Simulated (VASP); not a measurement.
# Al in VASP: single point with PBE

Aim: the single point of Al with PBE.

All numbers are computed with VASP 6.6.1; they aren't measurements. Logs are shortened: lines on timing, memory, paths and dates and some standing lists are left out, and cuts for length are marked.

### Step 1. The cell of the first run

The cell holds a slab with vacuum, 4 atoms: a = 2.920 Å, b = 2.920 Å, c = 29.583 Å, α = 90.00°, β = 90.00°, γ = 120.00°.

### Step 2. Single point, PBE

The input, INCAR:

```
SYSTEM = Al
ALGO = Normal
DIPOL = 0.5 0.5 0.682
EDIFF = 1E-6
ENCUT = 400
GGA = PE
GGA_COMPAT = .False.
IDIPOL = 3
ISIF = 2
ISMEAR = 1
LASPH = .True.
LCHARG = .False.
LDIPOL = .True.
LREAL = .False.
LWAVE = .False.
NBANDS = 14
NELM = 120
NELMDL = -8
PREC = Accurate
SIGMA = 0.1
```

The input, KPOINTS:

```
k-points
0
Gamma
  15 15 1
  0 0 0
```

The input, POSCAR:

```
Al
1.0
    1.4602435473      2.5292160153      0.0000000000
   -2.9204870946      0.0000000000      0.0000000000
    0.0000000000      0.0000000000     29.5828597884
Al
4
Direct
    0.6666666667      0.3333333333      0.5647859937
    0.3333333333      0.6666666667      0.6436506051
    0.0000000000      0.0000000000      0.7202757700
    0.6666666667      0.3333333333      0.7986070819
```

Potentials or basis: VASP PAW PBE potentials, release 64 (Al).

Started as:

```
> cat potpaw_PBE.64/Al/POTCAR > POTCAR
> mpirun -np 1 vasp_std > vasp.out
```

OUTCAR:

```text
SYSTEM = Al
   EDIFF = 1E-6
   ENCUT = 400
   GGA = PE
   ISIF = 2
   ISMEAR = 1
   LASPH = .True.
   LREAL = .False.
   NELM = 120
   NELMDL = -8
   PREC = Accurate

 ion  position               nearest neighbor table
   1  0.667  0.333  0.565-   2 2.88   2 2.88   2 2.88
   2  0.333  0.667  0.644-   3 2.83   3 2.83   3 2.83   1 2.88   1 2.88   1 2.88
   3  0.000  0.000  0.720-   2 2.83   2 2.83   2 2.83   4 2.87   4 2.87   4 2.87
   4  0.667  0.333  0.799-   3 2.87   3 2.87   3 2.87

  LATTYP: Found a hexagonal cell.
 ALAT       =     2.9204870946
 C/A-ratio  =    10.1294266438

  Lattice vectors:

 A1 = (   1.4602435473,   2.5292160153,   0.0000000000)
 A2 = (  -2.9204870946,   0.0000000000,   0.0000000000)
 A3 = (   0.0000000000,   0.0000000000,  29.5828597884)

Analysis of symmetry for initial positions (statically):
=====================================================================
 Subroutine PRICEL returns:
 Original cell was already a primitive cell.

 Routine SETGRP: Setting up the symmetry group for a
 hexagonal supercell.

 Subroutine GETGRP returns: Found  6 space group operations
 (whereof  6 operations were pure point group operations)
 out of a pool of 24 trial point group operations.

The static configuration has the point symmetry C_3v.

Analysis of symmetry for dynamics (positions and initial velocities):
=====================================================================
 Subroutine PRICEL returns:
 Original cell was already a primitive cell.

 Routine SETGRP: Setting up the symmetry group for a
 hexagonal supercell.

 Subroutine GETGRP returns: Found  6 space group operations
 (whereof  6 operations were pure point group operations)
 out of a pool of 24 trial point group operations.

The dynamic configuration has the point symmetry C_3v.

 Subroutine INISYM returns: Found  6 space group operations
 (whereof  6 operations are pure point group operations),
 and found     1 'primitive' translations

----------------------------------------------------------------------------------------

                                     Primitive cell

  volume of cell :     218.5151

  direct lattice vectors                    reciprocal lattice vectors
     1.460243547  2.529216015  0.000000000     0.000000000  0.395379435  0.000000000
    -2.920487095  0.000000000  0.000000000    -0.342408635  0.197689718  0.000000000
     0.000000000  0.000000000 29.582859788     0.000000000  0.000000000  0.033803358

  length of vectors
     2.920487095  2.920487095 29.582859788     0.395379435  0.395379435  0.033803358

  position of ions in fractional coordinates (direct lattice)
     0.666666667  0.333333333  0.564785994
     0.333333333  0.666666667  0.643650605
     0.000000000  0.000000000  0.720275770
     0.666666667  0.333333333  0.798607082

  ion indices of the primitive-cell ions
   primitive index   ion index
                 1           1
                 2           2
                 3           3
                 4           4

----------------------------------------------------------------------------------------

 KPOINTS: k-points

Automatic generation of k-mesh.
 Grid dimensions read from file:
 generate k-points for:   15   15    1

 Generating k-lattice:

  Cartesian coordinates                     Fractional coordinates (reciprocal lattice)
     0.000000000  0.026358629  0.000000000     0.066666667  0.000000000  0.000000000
    -0.022827242  0.013179315  0.000000000     0.000000000  0.066666667  0.000000000
     0.000000000  0.000000000  0.033803358     0.000000000  0.000000000  1.000000000

  Length of vectors
     0.026358629  0.026358629  0.033803358

  Shift w.r.t. Gamma in fractional coordinates (k-lattice)
     0.000000000  0.000000000  0.000000000

 Subroutine IBZKPT returns following result:
 ===========================================

 Found     27 irreducible k-points:

 Following reciprocal coordinates:
            Coordinates               Weight
  0.000000  0.000000  0.000000      1.000000
  0.066667  0.000000  0.000000      6.000000
  0.133333  0.000000  0.000000      6.000000
  0.200000  0.000000  0.000000      6.000000
  0.266667  0.000000  0.000000      6.000000
  0.333333  0.000000  0.000000      6.000000
[... 16 lines left out ...]
  0.333333  0.200000  0.000000     12.000000
  0.400000  0.200000  0.000000      6.000000
 [... further k-points ...]
   k-points           NKPTS =     27   k-points in BZ     NKDIM =     27   number of bands    NBANDS=     14
   number of dos      NEDOS =    301   number of ions     NIONS =      4
   total plane-waves  NPLWV =  78400
   dimension x,y,z NGX =    20 NGY =   20 NGZ =  196
   dimension x,y,z NGXF=    40 NGYF=   40 NGZF=  392
   ions per type =               4
   NGX,Y,Z   is equivalent  to a cutoff of  11.38, 11.38, 11.01 a.u.
   NGXF,Y,Z  is equivalent  to a cutoff of  22.77, 22.77, 22.03 a.u.
 SYSTEM =  Al
   PREC   = accura    normal or accurate (medium, high low for compatibility)
   ISTART =      0    job   : 0-new  1-cont  2-samecut
   ICHARG =      2    charge: 1-file 2-atom 10-const
   ISPIN  =      1    spin polarized calculation?
   LNONCOLLINEAR =      F non collinear calculations
   LSORBIT =      F    spin-orbit coupling
   LASPH  =      T    aspherical Exc in radial PAW
   ENCUT  =  400.0 eV  29.40 Ry    5.42 a.u.   4.76  4.76 48.24*2*pi/ulx,y,z
   NELM   =    120;   NELMIN=  2; NELMDL= -8     # of ELM steps
   EDIFF  = 0.1E-05   stopping-criterion for ELM
   LREAL  =      F    real-space projection
   EDIFFG = 0.1E-04   stopping-criterion for IOM
   NSW    =      0    number of steps for IOM
   IBRION =     -1    ionic relax: 0-MD 1-quasi-New 2-CG
   NFREE  =      0    steps in history (QN), initial steepest desc. (CG)
   ISIF   =      2    stress and relaxation
   ISYM   =      2    0-nonsym 1-usesym 2-fastsym
   POTIM  = 0.5000    time-step for ionic-motion
   TEBEG  =    0.0;   TEEND  =   0.0 temperature during run
   PSTRESS=    0.0 pullay stress
   NELECT =      12.0000    total number of electrons
   NUPDOWN=      -1.0000    fix difference up-down
   EMIN   =  10.00;   EMAX   =-10.00  energy-range for DOS
   EFERMI =   0.00;   METHOD = LEGACY
   ISMEAR =     1;   SIGMA  =   0.10  broadening in eV -4-tet -1-fermi 0-gaus
   EFERMI_NEDOS =   21; number of points for ismear=-14 and -15
   IALGO  =     38    algorithm
   IMIX   =      4    mixing-type and parameters
     AMIX     =   0.40;   BMIX     =  1.00
     AMIX_MAG =   1.60;   BMIX_MAG =  1.00
  volume/ion in A,a.u.               =      54.63       368.65
  Fermi-wavevector in a.u.,A,eV,Ry     =   0.622264  1.175909  5.268348  0.387213
  Thomas-Fermi vector in A             =   1.682059
   LORBIT       =      0    0 simple, 1 ext, 2 COOP (PROOUT), +10 PAW based schemes
   GGA     = PE    functional components
   LHFCALC =     F    Hartree Fock is set to
   AEXX    =    0.0000 exact exchange contribution
   IVDW    =     0    specifies the selected vdW correction
   LEPSILON=     F    determine dielectric tensor
   LRPA    =     F    only Hartree local field effects (RPA)
 non-spin polarized calculation
 Methfessel and Paxton  Order N= 1 SIGMA  =   0.10
  energy-cutoff  :      400.00
  volume of cell :      218.52
 maximum number of plane-waves:      4009
 NGX is ok and might be reduce to    20

 dipolmoment           0.000000      0.000000     -0.002063 electrons x Angstroem

 number of electron      12.0000000 magnetization

 dipolmoment           0.000000      0.000000      0.000275 electrons x Angstroem

 Free energy of the ion-electron system (eV)
  ---------------------------------------------------
  ext. energy  EPLUGINS =         0.00000000
  ---------------------------------------------------
  free energy    TOTEN  =       -14.15298830 eV

  energy without entropy =      -14.15084118  energy(sigma->0) =      -14.15227259

 E-fermi :  -0.3011     XC(G=0):  -3.7871

 val. band max:       -0.3382285195   @ k =   0.3333   0.2000   0.0000
 cond. band min:      -0.2829779942   @ k =   0.4667   0.0667   0.0000
 fundamental gap:      0.0552505253
 Fermi energy:        -0.3010825337

 k-point     1 :       0.0000    0.0000    0.0000
  band No.  band energies     occupation
      1     -10.9069      2.00000
      2      -9.7681      2.00000
      3      -8.1581      2.00000
      4      -5.8493      2.00000
      5      -3.4391      2.00000
      6      -0.4886      2.02340
      7       1.9964      0.00000
      8       3.2834      0.00000
      9       3.6303      0.00000
     10       4.2208      0.00000
     11       4.3526      0.00000
     12       5.6256      0.00000
     13       5.6919      0.00000
     14       7.4714      0.00000

 k-point     2 :       0.0667    0.0000    0.0000
  band No.  band energies     occupation
      1     -10.8043      2.00000
      2      -9.6660      2.00000
      3      -8.0568      2.00000
      4      -5.7481      2.00000
      5      -3.3428      2.00000
      6      -0.3926      2.02797
      7       2.0924      0.00000
      8       3.3845      0.00000
      9       3.7336      0.00000
     10       4.3211      0.00000
     11       4.4543      0.00000
     12       5.7243      0.00000
     13       5.7863      0.00000
     14       7.5343      0.00000

 k-point     3 :       0.1333    0.0000    0.0000
  band No.  band energies     occupation
      1     -10.4969      2.00000
      2      -9.3603      2.00000
      3      -7.7534      2.00000
      4      -5.4453      2.00000
      5      -3.0542      2.00000
      6      -0.1070     -0.01927
      7       2.3737      0.00000
      8       3.6830      0.00000
      9       4.0417      0.00000
     10       4.6104      0.00000
     11       4.7505      0.00000
     12       5.6393      0.00000
     13       6.0398      0.00000
     14       6.1272      0.00000

 k-point     4 :       0.2000    0.0000    0.0000
  band No.  band energies     occupation
      1      -9.9860      2.00000
      2      -8.8521      2.00000
      3      -7.2493      2.00000
      4      -4.9430      2.00000
      5      -2.5747      2.00000
      6       0.3540     -0.00000
      7       2.7116      0.00000
      8       3.4575      0.00000
      9       4.2090      0.00000
     10       4.3766      0.00000
     11       4.5725      0.00000
     12       5.1425      0.00000
     13       5.3015      0.00000
     14       5.8520      0.00000

 k-point     5 :       0.2667    0.0000    0.0000
  band No.  band energies     occupation
      1      -9.2738      2.00000
      2      -8.1438      2.00000
      3      -6.5472      2.00000
      4      -4.2462      2.00000
      5      -1.9103      2.00000
      6       0.7132     -0.00000
      7       1.3907     -0.00000
      8       2.2418      0.00000
      9       3.4308      0.00000
     10       3.8907      0.00000
     11       4.9266      0.00000
[... 276 lines left out ...]
 k-point    22 :       0.2667    0.2000    0.0000
  band No.  band energies     occupation
      1      -7.1577      2.00000
      2      -6.0405      2.00000
      3      -4.4689      2.00000
      4      -2.2495      2.00000
      5      -1.2650      2.00000
      6      -0.2410      0.15965
      7       0.0575     -0.00000
      8       0.3978     -0.00000
      9       1.1437     -0.00000
     10       1.5709     -0.00000
     11       2.8696      0.00000
     12       3.2406      0.00000
     13       3.8621      0.00000
     14       5.1481      0.00000

 k-point    23 :       0.3333    0.2000    0.0000
  band No.  band energies     occupation
      1      -5.9626      2.00000
      2      -4.8556      2.00000
      3      -3.3226      2.00000
      4      -3.0337      2.00000
      5      -1.9473      2.00000
      6      -0.9808      2.00000
      7      -0.3382      1.58320
      8      -0.1047     -0.01793
      9       0.9986     -0.00000
     10       1.3975     -0.00000
     11       2.0512      0.00000
     12       2.6968      0.00000
     13       4.1392      0.00000
     14       4.3841      0.00000

 k-point    24 :       0.4000    0.2000    0.0000
  band No.  band energies     occupation
      1      -4.5922      2.00000
      2      -4.5731      2.00000
      3      -3.5196      2.00000
      4      -3.4878      2.00000
      5      -2.1429      2.00000
      6      -1.6278      2.00000
      7      -0.3477      1.70244
      8       0.1088     -0.00000
      9       0.7016     -0.00000
     10       1.1688     -0.00000
     11       2.3953      0.00000
     12       2.6504      0.00000
     13       2.9214      0.00000
     14       4.6671      0.00000

 [... further k-points ...]

------------------------ aborting loop because EDIFF is reached ----------------------------------------

 vacuum level on the upper side and lower side of the slab       (xc-potential included)        -0.132        -0.139

  FORCE on cell =-STRESS in cart. coord.  units (eV):
  Direction    XX          YY          ZZ          XY          YZ          ZX
  --------------------------------------------------------------------------------------
  -------------------------------------------------------------------------------------
  Total       -2.2385779     -2.2385779     -0.3785667      0.0000000      0.0000000      0.0000000
  in kB      -16.4135083    -16.4135083     -2.7756940      0.0000000      0.0000000      0.0000000
  external PRESSURE =     -11.8675702 kB  Pullay stress =       0.0000000 kB

 VOLUME and BASIS-vectors are now :
 -----------------------------------------------------------------------------
  energy-cutoff  :      400.00
  volume of cell :      218.52
      direct lattice vectors                 reciprocal lattice vectors
     1.460243547  2.529216015  0.000000000     0.000000000  0.395379435  0.000000000
    -2.920487095  0.000000000  0.000000000    -0.342408635  0.197689718  0.000000000
     0.000000000  0.000000000 29.582859788     0.000000000  0.000000000  0.033803358

 POSITION                                       TOTAL-FORCE (eV/Angst)
 -----------------------------------------------------------------------------------
      0.00000      1.68614     16.70798         0.000000      0.000000      0.096345
     -1.46024      0.84307     19.04103         0.000000      0.000000     -0.088888
      0.00000      0.00000     21.30782         0.000000      0.000000      0.047369
      0.00000      1.68614     23.62508        -0.000000     -0.000000     -0.054825
 -----------------------------------------------------------------------------------
    total drift:                               -0.000000     -0.000000     -0.000015

  FREE ENERGIE OF THE ION-ELECTRON SYSTEM (eV)
  ---------------------------------------------------
  free  energy   TOTEN  =       -14.1529883018 eV

  energy  without entropy=      -14.1508411770  energy(sigma->0) =      -14.15227259

 vacuum level on the upper side and lower side of the slab         3.539         3.532
```

Run time: 79 s. Hardware: 1 thread of Intel Xeon 8481C, shared host; peak memory 0.27 GiB.

Results:

```
Free energy            : -14.1530 eV
Largest force          : 0.096 eV/Å
Band gap on the k mesh : zero (bands 6 and 7 overlap by 1.91 eV)
```

Forces on the atoms (eV/Å):
```
Al   0.000  0.000  0.096
Al   0.000  0.000 -0.089
Al   0.000  0.000  0.047
Al   0.000  0.000 -0.055
```

The gap in the log of VASP goes by the Fermi energy; the results here count the filled bands.